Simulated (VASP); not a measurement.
Input of a VASP 6.6.1 run:

File INCAR:

```
PREC     = Accurate       # precision mode
ENCUT    = 520            # plane-wave cutoff, eV
EDIFF    = 1E-7           # SCF threshold, eV
ISMEAR   = 0              # smearing method
SIGMA    = 0.1            # smearing width, eV
LREAL    = Auto         
LASPH    = True           # aspherical terms in the spheres
NELM     = 100            # most SCF steps
ALGO     = Fast           # electronic algorithm
ISIF     = 2              # what is computed and relaxed
LWAVE    = False          # write WAVECAR
LCHARG   = False          # write CHGCAR
GGA      = PE             # functional
NBANDS   = 78             # bands
KPAR     = 4
```

File KPOINTS:

```
Automatic mesh
0
Gamma
  12 4 2
```

POSCAR

```
Al
1.0
    2.8577415360      0.0000000000      0.0000000000
    0.0000000000      8.5732246080      0.0000000000
    0.0000000000      0.0000000000     24.9262463679
Al
36
Direct
    0.0000000000     -0.1211800888      0.0127405002
    1.0000000000      0.3709667795      0.0645261124
    1.0000000000      0.7946917777      0.1160239705
    0.0000000000      0.1308504897      0.2746884724
    0.0000000000      0.5775796460      0.3296717136
    0.5000000000      0.0855744275      0.0817620799
    0.5000000000      0.5268376994      0.1423806029
    0.5000000000      0.2989609695      0.3534240272
    0.5000000000      0.7477099889      0.4097894856
    0.5000000000      0.5920417421     -0.0018749798
    0.5000000000     -0.0323651088      0.1928748333
    0.5000000000      0.4121943883      0.2479650574
    0.5000000000      0.8575902133      0.3026041689
    0.5000000000      0.1934997753      0.4601974137
    0.0000000000      0.2430556427      0.1682437606
    0.0000000000      0.6902970347      0.2236836295
    0.0000000000      0.0207774581      0.3842590964
    0.0000000000      0.4626610256      0.4351025650
    0.5000000000      1.0373389744      0.9351025650
    0.5000000000      0.4792225419      0.8842590964
    0.5000000000      0.8097029653      0.7236836295
    0.5000000000      0.2569443573      0.6682437606
    0.0000000000      0.7522900111      0.9097894856
    0.0000000000      0.2010390305      0.8534240272
    1.0000000000      0.9731623006      0.6423806029
    1.0000000000      0.4144255725      0.5817620799
    0.0000000000      0.3065002247      0.9601974137
    0.0000000000      0.6424097867      0.8026041689
    0.0000000000      0.0878056117      0.7479650574
    0.0000000000      0.5323651088      0.6928748333
    0.0000000000      0.9079582579      0.4981250202
    0.5000000000      0.9224203540      0.8296717136
    0.5000000000      0.3691495103      0.7746884724
    0.5000000000      0.7053082223      0.6160239705
    0.5000000000      0.1290332205      0.5645261124
    0.5000000000      0.6211800888      0.5127405002
```

Potentials or basis: VASP PAW PBE potentials, release 64 (Al).

Launch:

```sh
$ cat potpaw_PBE.64/Al/POTCAR > POTCAR
$ mpirun -np 4 vasp_std > vasp.out
```

Predict the pressure.

0.0 GPa.

Estimate the band gap on the k mesh.

zero (bands 54 and 55 overlap by 2.57 eV).

Forces on the atoms (eV/Å):
```
Al   0.000 -0.005  0.004
Al   0.000  0.004  0.001
Al   0.000  0.002 -0.006
Al   0.000  0.001 -0.002
Al   0.000  0.006  0.004
Al   0.000 -0.002  0.001
Al   0.000  0.002  0.000
Al   0.000 -0.001 -0.002
Al   0.000 -0.003 -0.002
Al   0.000  0.007  0.003
Al   0.000  0.003  0.001
Al   0.000 -0.001  0.003
Al   0.000  0.001 -0.002
Al   0.000 -0.002 -0.002
Al   0.000  0.002  0.000
Al   0.000  0.000  0.000
Al   0.000  0.000 -0.001
Al   0.000  0.007 -0.002
Al   0.000 -0.007 -0.002
Al   0.000  0.000 -0.001
Al   0.000  0.000  0.000
Al   0.000 -0.002  0.000
Al   0.000  0.003 -0.002
Al   0.000  0.001 -0.002
Al   0.000 -0.002  0.000
Al   0.000  0.002  0.001
Al   0.000  0.002 -0.002
Al   0.000 -0.001 -0.002
Al   0.000  0.001  0.003
Al   0.000 -0.003  0.001
Al   0.000 -0.007  0.003
Al   0.000 -0.006  0.004
Al   0.000 -0.001 -0.002
Al   0.000 -0.002 -0.006
Al   0.000 -0.004  0.001
Al   0.000  0.005  0.004
```

The PBE single point behind this (36 atoms in its input) took 24 min on 4 MPI ranks of virtual AMD Turin. The host was shared with other jobs, which can slow a run.
